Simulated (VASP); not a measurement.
Write the native input for VASP 6.6.1 that does the following.

```yaml
Task: single point
Functional: PBE
Potentials_or_basis: VASP PAW PBE potentials, release 64 (O, Cu)
Cutoff: 600 eV
k_mesh: 8 × 8 × 8
Occupations: fermi-dirac, width 0.02 eV
Spin: no spin polarisation
Dipole_correction: no
Further_INCAR_settings: ALGO = Normal; EDIFF = 1e-06; NBANDS = 21
```

The structure of Cu2O lies in POSCAR:

```
Cu2O
1.0
    0.0000000000      2.5465465617      2.5465465617
    2.5465465617      0.0000000000      2.5465465617
    2.5465465617      2.5465465617      0.0000000000
O Cu
1 2
Direct
    0.0000000000      0.0000000000      0.0000000000
    0.2500000000      0.2500000000      0.2500000000
    0.7500000000      0.7500000000      0.7500000000
```

One way to write it, as run:

INCAR

```
SYSTEM = Cu2O
ALGO     = Normal         ! electronic algorithm
EDIFF    = 1E-6           ! SCF threshold, eV
ENCUT    = 600            ! plane-wave cutoff, eV
GGA      = PE             ! functional
GGA_COMPAT= .FALSE.      
ISIF     = 2              ! what is computed and relaxed
ISMEAR   = -1             ! smearing method
LASPH    = .TRUE.         ! aspherical terms in the spheres
LCHARG   = .TRUE.         ! write CHGCAR
LELF     = .TRUE.         ! ELF
LREAL    = .FALSE.        ! projectors in reciprocal space
LVHAR    = .TRUE.       
LWAVE    = .FALSE.        ! write WAVECAR
NBANDS   = 21             ! bands
NELM     = 120            ! most SCF steps
PREC     = Accurate       ! precision mode
SIGMA    = 0.02           ! smearing width, eV
```

KPOINTS

```
k-points
0
G
  8 8 8
  0 0 0
```

Potentials or basis: VASP PAW PBE potentials, release 64 (O, Cu).

The run is started by

```console
$ cat potpaw_PBE.64/O/POTCAR potpaw_PBE.64/Cu/POTCAR > POTCAR
$ mpirun -np 1 vasp_std > vasp.out
```

Results of the run:

* Pressure: 6.2 GPa
* Band gap on the k mesh: zero (bands 14 and 15 overlap by 0.07 eV)

Caveat: the cell stands under pressure; the structure was generated, so it needn't be the stable form of Cu2O; semilocal functionals underestimate gaps, and a narrow one can read as zero.

Wall time 63 s on 1 thread of Intel Xeon 8259CL, on a shared host, peak memory 0.17 GiB.
